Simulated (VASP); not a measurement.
Set up this calculation in VASP 6.6.1, as the native input.

```yaml
Task: single point
Functional: RPBE
Potentials_or_basis: VASP PAW PBE potentials, release 64 (S)
Cutoff: 520 eV
k_mesh: 5 × 5 × 5
Occupations: fermi-dirac, width 0.05 eV
Spin: no spin polarisation
Dipole_correction: no
Further_INCAR_settings: ALGO = Normal; EDIFF = 1e-06; NBANDS = 27
```

The structure of S lies in POSCAR:

```
S
1.0
    6.3134323000      3.6450618379      2.0356019577
   -6.3134323000      3.6450618379      2.0356019577
    0.0000000000     -7.2901236759      2.0356019577
S
6
Direct
    0.5914202681      0.3909341454      0.2987869586
    0.2987869586      0.5914202681      0.3909341454
    0.3909341454      0.2987869586      0.5914202681
    0.4085797319      0.6090658546      0.7012130414
    0.7012130414      0.4085797319      0.6090658546
    0.6090658546      0.7012130414      0.4085797319
```

The input as run:

INCAR

```
PREC = Accurate ; ENCUT = 520
EDIFF = 1E-6 ; ISMEAR = -1
SIGMA = 0.05 ; LREAL = F
LASPH = T ; NELM = 100
ALGO = Normal ; ISIF = 2
LWAVE = F ; LCHARG = F
GGA = RP ; NBANDS = 27
```

KPOINTS

```
Automatic mesh
0
Gamma
  5 5 5
```

Potentials or basis: VASP PAW PBE potentials, release 64 (S).

Run with:

```bash
$ cat potpaw_PBE.64/S/POTCAR > POTCAR
$ mpirun -np 1 vasp_std > vasp.out
```

It gave:

```
Pressure               : -0.3 GPa
Largest force          : 0.158 eV/Å
Band gap on the k mesh : 2.65 eV (least direct gap 2.71 eV)
```

Caveat: this functional lacks dispersion, which holds the molecules together, so the pressure and a relaxed volume are unreliable; the PAW data sets were made with another functional, which shifts forces and pressure a little; this functional lacks dispersion, which binds layers or chains, so the pressure and a relaxed spacing across them are unreliable.

It took 2.1 min on 1 thread of Intel(R) Xeon(R) 6975P-C (Granite Rapids) (shared host), peak memory 0.46 GiB.
